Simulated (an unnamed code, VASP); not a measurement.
Ge: VASP beside the unnamed code

Contents of INCAR:

```
PREC     = Accurate       # precision mode
ENCUT    = 520            # plane-wave cutoff, eV
EDIFF    = 1E-6           # SCF threshold, eV
ISMEAR   = 0              # smearing method
SIGMA    = 0.15           # smearing width, eV
LREAL    = F              # projectors in reciprocal space
LASPH    = T              # aspherical terms in the spheres
NELM     = 80             # most SCF steps
ALGO     = Normal         # electronic algorithm
ISIF     = 2              # what is computed and relaxed
LWAVE    = F              # write WAVECAR
LCHARG   = F              # write CHGCAR
GGA      = PS             # functional
NBANDS   = 36             # bands
```

The input KPOINTS:

```
Automatic mesh
0
Gamma
  12 12 8
```

POSCAR

```
Ge
1.0
    3.9969678642      0.0000000000      0.0000000000
   -1.9984839321      3.4614757085      0.0000000000
    0.0000000000      0.0000000000      6.5963651330
Ge
4
Direct
    0.6666666667      0.3333333333      0.0174322637
    0.3333333333      0.6666666667      0.6083914493
    0.6666666667      0.3333333333      0.3916085507
    0.3333333333      0.6666666667      0.9825677363
```

Input for the unnamed code:

```yaml
crystal:
  lattice:
    - [3.9969678642, 0.0, 0.0]
    - [-1.9984839321, 3.4614757085, 0.0]
    - [0.0, 0.0, 6.596365133]
  atoms:
    - { symbol: Ge, position: [0.6666666667, 0.3333333333, 0.0174322637] }
    - { symbol: Ge, position: [0.3333333333, 0.6666666667, 0.6083914493] }
    - { symbol: Ge, position: [0.6666666667, 0.3333333333, 0.3916085507] }
    - { symbol: Ge, position: [0.3333333333, 0.6666666667, 0.9825677363] }
basis:
  ecutwfc: 420
kpoints:
  mp_grid: { grid: [12, 12, 8] }
hamiltonian:
  xc: pbesol
scf:
  occupations: { method: gaussian, width: 0.15 }
output:
  forces: true
  stress: true
  eigenvalues: true
```

Change from the starting cell: mode 6 (211.4 1/cm) frozen in, largest displacement -0.300 Å.

Alike in both runs: task single point; functional PBEsol; k mesh 12 × 12 × 8; occupations gaussian, width 0.15 eV; no spin polarisation.

```csv
,VASP,unnamed code
version,VASP 6.6.1,unnamed code
potentials or method,"VASP PAW PBE potentials, release 64 (Ge_d)","scalar-relativistic, plane waves, PAW"
plane-wave cutoff (eV),520,420
valence electrons in the cell,56,56
```

|  | VASP | unnamed code | unnamed code less VASP |
| --- | --- | --- | --- |
| gap on the k mesh at the Fermi level (eV) | none | none | - |
| pressure (GPa) | 2.1 | 2.2 | +0.08 |
| traceless stress, the component that is largest in VASP (GPa) | -3.77 | -3.80 | -0.031 |
| rms of the force components (eV/Å) | 1.205 | 1.202 | -0.0033 |

VASP's potentials were made for PBE, not for PBEsol. Atom by atom the forces differ by 0.003 eV/Å (rms over components). A gap of «none» marks a metal or a gap that the smearing closes.

Run times:

|  | VASP | unnamed code |
| --- | --- | --- |
| wall time | not given | 6.5 s |
| run on | 1 core | 2 threads |
| processor | AMD EPYC 7R13 (Zen 3) | AMD EPYC 7R43 (Zen 3) |
| launch command | `mpirun -np 1 vasp_std > vasp.out` | `dft run input.yaml --threads 2 --pin off --max-ram 5120MiB --backend cpu --events-out ev --progress --plain --runs-dir out` |

Each time is that of a single run on a shared host, so it is rough. A time includes anything else that the run computed. The unnamed code was a development build. These times show the scale of the cost.
